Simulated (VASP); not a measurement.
Set up this calculation in VASP 6.6.1, as the native input.

```yaml
Task: single point
Functional: PBEsol
Dispersion: D3(BJ)
Potentials_or_basis: VASP PAW PBE potentials, release 64 (In_d, Se)
Cutoff: 520 eV
k_mesh: 10 × 10 × 10
Occupations: gaussian, width 0.15 eV
Spin: no spin polarisation
Dipole_correction: no
Further_INCAR_settings: ALGO = Fast; EDIFF = 1e-06; NBANDS = 30
```

The structure of In3Se lies in POSCAR:

```
In3Se
1.0
    4.8042531822      0.0000000000      0.0000000000
    0.0000000000      4.8042531822      0.0000000000
    0.0000000000      0.0000000000      4.4343256872
In Se
3 1
Direct
    0.0000000000      0.5000000000      0.5000000000
    0.5000000000      0.0000000000      0.5000000000
    0.5000000000      0.5000000000      0.0000000000
    0.0000000000      0.0000000000      0.0000000000
```

The input as run:

INCAR

```
SYSTEM = In3Se
PREC     = Accurate       ! precision mode
ENCUT    = 520            ! plane-wave cutoff, eV
EDIFF    = 1E-6           ! SCF threshold, eV
ISMEAR   = 0              ! smearing method
SIGMA    = 0.15           ! smearing width, eV
LREAL    = .False.        ! projectors in reciprocal space
LASPH    = .True.         ! aspherical terms in the spheres
NELM     = 100            ! most SCF steps
ALGO     = Fast           ! electronic algorithm
ISIF     = 2              ! what is computed and relaxed
LWAVE    = .False.        ! write WAVECAR
LCHARG   = .True.         ! write CHGCAR
GGA      = PS             ! functional
IVDW     = 12             ! dispersion correction
LELF     = .True.         ! ELF
LVHAR    = .True.       
NBANDS   = 30             ! bands
```

KPOINTS

```
regular mesh
0
Gamma
  10 10 10
  0 0 0
```

Potentials or basis: VASP PAW PBE potentials, release 64 (In_d, Se).

Command:

```sh
$ cat potpaw_PBE.64/In_d/POTCAR potpaw_PBE.64/Se/POTCAR > POTCAR
$ mpirun -np 1 vasp_std > vasp.out
```

Results of the run:

```yaml
Pressure: -2.6 GPa
Band_gap_on_the_k_mesh: zero (an odd number of electrons rules out a gap without spin polarisation)
Dispersion_energy_per_atom: -0.348 eV
```

Caveat: the PAW data sets were made with another functional, which shifts forces and pressure a little; spin-orbit coupling is left out, which moves the levels of the heavy elements.

Wall time 7.8 min on 1 thread of Oxide Virtual Turin-like Processor, on a shared host, peak memory 0.42 GiB.
